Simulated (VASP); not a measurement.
# GaN (zinc blende type) (F-43m) in VASP: settings compared

Aim: see how the results for GaN (zinc blende type) move with the level of theory and the settings. Levels: PBE, HSE06. Tasks: single point.

Everything below comes from runs of VASP 6.6.1. Logs are shortened: lines on timing, memory, paths and dates and some standing lists are left out, and cuts for length are marked.

## 1. The cell of the first run

Symmetry: F-43m, No. 216, cubic system. The conventional cell has a = 4.550 Å, b = 4.550 Å, c = 4.550 Å, α = 90.00°, β = 90.00°, γ = 90.00°. Within 2.6 Å of Ga (site symmetry -43m) lie 4 N at 1.97 Å. Within 2.6 Å of N (site symmetry -43m) lie 4 Ga at 1.97 Å.

## 2. Single point, PBE

File INCAR:

```
SYSTEM = GaN
PREC     = Accurate       ! precision mode
ENCUT    = 600            ! plane-wave cutoff, eV
EDIFF    = 1E-6           ! SCF threshold, eV
ISMEAR   = -1             ! smearing method
SIGMA    = 0.1            ! smearing width, eV
LREAL    = .False.        ! projectors in reciprocal space
LASPH    = .True.         ! aspherical terms in the spheres
NELM     = 120            ! most SCF steps
ALGO     = Normal         ! electronic algorithm
ISIF     = 2              ! what is computed and relaxed
LWAVE    = .False.        ! write WAVECAR
LCHARG   = .False.        ! write CHGCAR
GGA      = PE             ! functional
NBANDS   = 16             ! bands
GGA_COMPAT= .False.
```

File KPOINTS:

```
Automatic mesh
0
Gamma
  8 8 8
  0 0 0
```

File POSCAR:

```
GaN
1.0
    0.0000000000      2.2750000000      2.2750000000
    2.2750000000      0.0000000000      2.2750000000
    2.2750000000      2.2750000000      0.0000000000
Ga N
1 1
Direct
    0.0000000000      0.0000000000      0.0000000000
    0.2500000000      0.2500000000      0.2500000000
```

Potentials or basis: VASP PAW PBE potentials, release 64 (Ga_d, N).

On the command line:

```sh
cat potpaw_PBE.64/Ga_d/POTCAR potpaw_PBE.64/N/POTCAR > POTCAR
mpirun -np 1 vasp_std > vasp.out
```

OUTCAR:

```text
SYSTEM = GaN
   PREC = Accurate
   ENCUT = 600
   EDIFF = 1E-6
   ISMEAR = -1
   LREAL = .False.
   LASPH = .True.
   NELM = 120
   ISIF = 2
   GGA = PE

 ion  position               nearest neighbor table
   1  0.000  0.000  0.000-   2 1.97   2 1.97   2 1.97   2 1.97
   2  0.250  0.250  0.250-   1 1.97   1 1.97   1 1.97   1 1.97

  LATTYP: Found a face centered cubic cell.
 ALAT       =     4.5500000000

  Lattice vectors:

 A1 = (   0.0000000000,   2.2750000000,   2.2750000000)
 A2 = (   2.2750000000,   0.0000000000,   2.2750000000)
 A3 = (   2.2750000000,   2.2750000000,   0.0000000000)

Analysis of symmetry for initial positions (statically):
=====================================================================
 Subroutine PRICEL returns:
 Original cell was already a primitive cell.

 Routine SETGRP: Setting up the symmetry group for a
 face centered cubic supercell.

 Subroutine GETGRP returns: Found 24 space group operations
 (whereof 24 operations were pure point group operations)
 out of a pool of 48 trial point group operations.

The static configuration has the point symmetry T_d .

Analysis of symmetry for dynamics (positions and initial velocities):
=====================================================================
 Subroutine PRICEL returns:
 Original cell was already a primitive cell.

 Routine SETGRP: Setting up the symmetry group for a
 face centered cubic supercell.

 Subroutine GETGRP returns: Found 24 space group operations
 (whereof 24 operations were pure point group operations)
 out of a pool of 48 trial point group operations.

The dynamic configuration has the point symmetry T_d .

 Subroutine INISYM returns: Found 24 space group operations
 (whereof 24 operations are pure point group operations),
 and found     1 'primitive' translations

----------------------------------------------------------------------------------------

                                     Primitive cell

  volume of cell :      23.5491

  direct lattice vectors                    reciprocal lattice vectors
     0.000000000  2.275000000  2.275000000    -0.219780220  0.219780220  0.219780220
     2.275000000  0.000000000  2.275000000     0.219780220 -0.219780220  0.219780220
     2.275000000  2.275000000  0.000000000     0.219780220  0.219780220 -0.219780220

  length of vectors
     3.217335854  3.217335854  3.217335854     0.380670507  0.380670507  0.380670507

  position of ions in fractional coordinates (direct lattice)
     0.000000000  0.000000000  0.000000000
     0.250000000  0.250000000  0.250000000

  ion indices of the primitive-cell ions
   primitive index   ion index
                 1           1
                 2           2

----------------------------------------------------------------------------------------

 KPOINTS: Automatic mesh

Automatic generation of k-mesh.
 Grid dimensions read from file:
 generate k-points for:    8    8    8

 Generating k-lattice:

  Cartesian coordinates                     Fractional coordinates (reciprocal lattice)
    -0.027472527  0.027472527  0.027472527     0.125000000  0.000000000  0.000000000
     0.027472527 -0.027472527  0.027472527     0.000000000  0.125000000  0.000000000
     0.027472527  0.027472527 -0.027472527     0.000000000  0.000000000  0.125000000

  Length of vectors
     0.047583813  0.047583813  0.047583813

  Shift w.r.t. Gamma in fractional coordinates (k-lattice)
     0.000000000  0.000000000  0.000000000

 Subroutine IBZKPT returns following result:
 ===========================================

 Found     29 irreducible k-points:

 Following reciprocal coordinates:
            Coordinates               Weight
  0.000000  0.000000  0.000000      1.000000
  0.125000  0.000000  0.000000      8.000000
  0.250000  0.000000  0.000000      8.000000
  0.375000  0.000000  0.000000      8.000000
  0.500000  0.000000  0.000000      4.000000
  0.125000  0.125000  0.000000      6.000000
[... 16 lines left out ...]
  0.500000  0.250000  0.125000     48.000000
 -0.375000  0.250000  0.125000     24.000000
 [... further k-points ...]
   k-points           NKPTS =     29   k-points in BZ     NKDIM =     29   number of bands    NBANDS=     16
   number of dos      NEDOS =    301   number of ions     NIONS =      2
   total plane-waves  NPLWV =  21952
   dimension x,y,z NGX =    28 NGY =   28 NGZ =   28
   dimension x,y,z NGXF=    56 NGYF=   56 NGZF=   56
   ions per type =               1   1
   NGX,Y,Z   is equivalent  to a cutoff of  14.47, 14.47, 14.47 a.u.
   NGXF,Y,Z  is equivalent  to a cutoff of  28.94, 28.94, 28.94 a.u.
 SYSTEM =  GaN
   PREC   = accura    normal or accurate (medium, high low for compatibility)
   ISTART =      0    job   : 0-new  1-cont  2-samecut
   ICHARG =      2    charge: 1-file 2-atom 10-const
   ISPIN  =      1    spin polarized calculation?
   LNONCOLLINEAR =      F non collinear calculations
   LSORBIT =      F    spin-orbit coupling
   LASPH  =      T    aspherical Exc in radial PAW
   ENCUT  =  600.0 eV  44.10 Ry    6.64 a.u.   6.43  6.43  6.43*2*pi/ulx,y,z
   NELM   =    120;   NELMIN=  2; NELMDL= -5     # of ELM steps
   EDIFF  = 0.1E-05   stopping-criterion for ELM
   LREAL  =      F    real-space projection
   EDIFFG = 0.1E-04   stopping-criterion for IOM
   NSW    =      0    number of steps for IOM
   IBRION =     -1    ionic relax: 0-MD 1-quasi-New 2-CG
   NFREE  =      0    steps in history (QN), initial steepest desc. (CG)
   ISIF   =      2    stress and relaxation
   ISYM   =      2    0-nonsym 1-usesym 2-fastsym
   POTIM  = 0.5000    time-step for ionic-motion
   TEBEG  =    0.0;   TEEND  =   0.0 temperature during run
   PSTRESS=    0.0 pullay stress
   NELECT =      18.0000    total number of electrons
   NUPDOWN=      -1.0000    fix difference up-down
   EMIN   =  10.00;   EMAX   =-10.00  energy-range for DOS
   EFERMI =   0.00;   METHOD = LEGACY
   ISMEAR =    -1;   SIGMA  =   0.10  broadening in eV -4-tet -1-fermi 0-gaus
   EFERMI_NEDOS =   21; number of points for ismear=-14 and -15
   IALGO  =     38    algorithm
   IMIX   =      4    mixing-type and parameters
     AMIX     =   0.40;   BMIX     =  1.00
     AMIX_MAG =   1.60;   BMIX_MAG =  1.00
  volume/ion in A,a.u.               =      11.77        79.46
  Fermi-wavevector in a.u.,A,eV,Ry     =   1.496836  2.828610 30.484105  2.240518
  Thomas-Fermi vector in A             =   2.608801
   LORBIT       =      0    0 simple, 1 ext, 2 COOP (PROOUT), +10 PAW based schemes
   GGA     = PE    functional components
   LHFCALC =     F    Hartree Fock is set to
   AEXX    =    0.0000 exact exchange contribution
   IVDW    =     0    specifies the selected vdW correction
   LEPSILON=     F    determine dielectric tensor
   LRPA    =     F    only Hartree local field effects (RPA)
 non-spin polarized calculation
  energy-cutoff  :      600.00
  volume of cell :       23.55
 maximum number of plane-waves:       817
 NGX is ok and might be reduce to    28

 number of electron      18.0000002 magnetization

 Free energy of the ion-electron system (eV)
  ---------------------------------------------------
  ext. energy  EPLUGINS =         0.00000000
  ---------------------------------------------------
  free energy    TOTEN  =       -12.15455836 eV

  energy without entropy =      -12.15454887  energy(sigma->0) =      -12.15455362

 E-fermi :   5.8531     XC(G=0): -11.5154

 val. band max:        4.9769625338   @ k =   0.0000   0.0000   0.0000
 cond. band min:       6.5172727269   @ k =   0.0000   0.0000   0.0000
 fundamental gap:      1.5403101932
 Fermi energy:         5.8530682857

 k-point     1 :       0.0000    0.0000    0.0000
  band No.  band energies     occupation
      1     -10.7184      2.00000
      2      -8.4461      2.00000
      3      -8.4461      2.00000
      4      -8.4461      2.00000
      5      -8.1542      2.00000
      6      -8.1542      2.00000
[... 8 lines left out ...]
     15      23.6160      0.00000
     16      23.6160      0.00000

 k-point     2 :       0.1250    0.0000    0.0000
  band No.  band energies     occupation
      1     -10.5610      2.00000
      2      -8.4272      2.00000
      3      -8.4272      2.00000
      4      -8.3784      2.00000
      5      -8.1556      2.00000
      6      -8.1556      2.00000
[... 8 lines left out ...]
     15      22.0468      0.00000
     16      22.0468      0.00000

 k-point     3 :       0.2500    0.0000    0.0000
  band No.  band energies     occupation
      1     -10.2186      2.00000
      2      -8.3901      2.00000
      3      -8.3901      2.00000
      4      -8.1495      2.00000
      5      -8.1495      2.00000
      6      -8.0689      2.00000
[... 8 lines left out ...]
     15      21.6503      0.00000
     16      21.6503      0.00000

 k-point     4 :       0.3750    0.0000    0.0000
  band No.  band energies     occupation
      1      -9.9729      2.00000
      2      -8.3693      2.00000
      3      -8.3693      2.00000
      4      -8.1258      2.00000
      5      -8.1258      2.00000
      6      -7.3929      2.00000
[... 8 lines left out ...]
     15      22.9853      0.00000
     16      22.9853      0.00000
[... 324 lines left out ...]
 k-point    22 :       0.3750    0.2500    0.1250
  band No.  band energies     occupation
      1     -10.0132      2.00000
      2      -8.3495      2.00000
      3      -8.3321      2.00000
      4      -8.2242      2.00000
      5      -8.1273      2.00000
      6      -7.7149      2.00000
[... 8 lines left out ...]
     15      23.8292      0.00000
     16      25.9271      0.00000

 k-point    23 :       0.5000    0.2500    0.1250
  band No.  band energies     occupation
      1      -9.8619      2.00000
      2      -8.3449      2.00000
      3      -8.3035      2.00000
      4      -8.1952      2.00000
      5      -8.1217      2.00000
      6      -7.0333      2.00000
[... 8 lines left out ...]
     15      23.8915      0.00000
     16      25.7514      0.00000

 k-point    24 :      -0.3750    0.2500    0.1250
  band No.  band energies     occupation
      1      -9.8186      2.00000
      2      -8.3499      2.00000
      3      -8.2931      2.00000
      4      -8.1712      2.00000
      5      -8.1234      2.00000
      6      -6.6038      2.00000
[... 8 lines left out ...]
     15      23.5049      0.00000
     16      25.6970      0.00000

 [... further k-points ...]

------------------------ aborting loop because EDIFF is reached ----------------------------------------

  FORCE on cell =-STRESS in cart. coord.  units (eV):
  Direction    XX          YY          ZZ          XY          YZ          ZX
  --------------------------------------------------------------------------------------
  -------------------------------------------------------------------------------------
  Total       -0.0330033     -0.0330033     -0.0330033     -0.0000000      0.0000000     -0.0000000
  in kB       -2.2454007     -2.2454007     -2.2454007     -0.0000000      0.0000000     -0.0000000
  external PRESSURE =      -2.2454007 kB  Pullay stress =       0.0000000 kB

 VOLUME and BASIS-vectors are now :
 -----------------------------------------------------------------------------
  energy-cutoff  :      600.00
  volume of cell :       23.55
      direct lattice vectors                 reciprocal lattice vectors
     0.000000000  2.275000000  2.275000000    -0.219780220  0.219780220  0.219780220
     2.275000000  0.000000000  2.275000000     0.219780220 -0.219780220  0.219780220
     2.275000000  2.275000000  0.000000000     0.219780220  0.219780220 -0.219780220

 POSITION                                       TOTAL-FORCE (eV/Angst)
 -----------------------------------------------------------------------------------
      0.00000      0.00000      0.00000         0.000000      0.000000      0.000000
      1.13750      1.13750      1.13750        -0.000000     -0.000000     -0.000000
 -----------------------------------------------------------------------------------
    total drift:                                0.000000      0.000000      0.000000

  FREE ENERGIE OF THE ION-ELECTRON SYSTEM (eV)
  ---------------------------------------------------
  free  energy   TOTEN  =       -12.1545583586 eV

  energy  without entropy=      -12.1545488722  energy(sigma->0) =      -12.15455362
```

Wall time 18 s (1 thread of Intel Xeon (Emerald Rapids), shared host); peak memory 0.16 GiB.

What came out:

```
Free energy            : -12.1546 eV
Pressure               : -0.2 GPa
Band gap on the k mesh : 1.54 eV
```

## 3. Single point, HSE06

This run uses another cell than the first one, of 11.54 Å³/atom.

File POSCAR:

```
GaN
1.0
    0.0000000000      2.2597310836      2.2597310836
    2.2597310836      0.0000000000      2.2597310836
    2.2597310836      2.2597310836      0.0000000000
Ga N
1 1
Direct
    0.0000000000      0.0000000000      0.0000000000
    0.2500000000      0.2500000000      0.2500000000
```

File INCAR.step1:

```
SYSTEM = GaN
ALGO = Normal
EDIFF = 1E-5
ENCUT = 520
GGA = PE
GGA_COMPAT = .False.
ISIF = 2
ISMEAR = -1
LASPH = .True.
LCHARG = .False.
LREAL = .False.
LWAVE = .True.
NBANDS = 16
NELM = 120
PREC = Accurate
SIGMA = 0.05
```

File INCAR.step2:

```
SYSTEM = GaN
ALGO = Normal
EDIFF = 1E-6
ENCUT = 520
GGA = PE
GGA_COMPAT = .False.
HFSCREEN = 0.2079
ISIF = 2
ISMEAR = -1
ISTART = 1
LASPH = .True.
LCHARG = .False.
LHFCALC = .True.
LREAL = .False.
LWAVE = .False.
NBANDS = 16
NELM = 120
PREC = Accurate
PRECFOCK = Normal
SIGMA = 0.05
```

File KPOINTS:

```
k-points
0
Gamma
  4 4 4
  0 0 0
```

Potentials or basis: VASP PAW PBE potentials, release 64 (Ga_d, N).

On the command line:

```sh
cat potpaw_PBE.64/Ga_d/POTCAR potpaw_PBE.64/N/POTCAR > POTCAR
cp INCAR.step1 INCAR
mpirun -np 1 vasp_std > vasp.out
cp INCAR.step2 INCAR
mpirun -np 1 vasp_std > vasp.out
```

It took 5.3 min on 1 thread of Intel Xeon 8481C, shared host; peak memory 0.25 GiB.

It converged, with:

* Free energy: -14.6862 eV
* Pressure: -2.8 GPa
* Band gap on the k mesh: 2.95 eV

Levels at points of the mesh, in eV from the valence-band top:
```
           k point  band 5  band 6  band 7  band 8  band 9  band 10  band 11  band 12  band 13  band 14
(0.00, 0.00, 0.00)  -15.29  -15.29    0.00    0.00    0.00     2.95    11.84    11.84    11.84    19.26
(0.50, 0.00, 0.00)  -15.25  -13.61   -7.48   -1.03   -1.03     6.02    10.38    11.84    11.84    17.25
(0.50, 0.50, 0.00)  -15.22  -13.05   -6.53   -2.88   -2.88     4.44     8.09    13.52    15.93    15.93
```

Caveat: the k points lie up to 0.60 Å⁻¹ apart; the PAW data sets were made with another functional, which shifts forces and pressure a little.
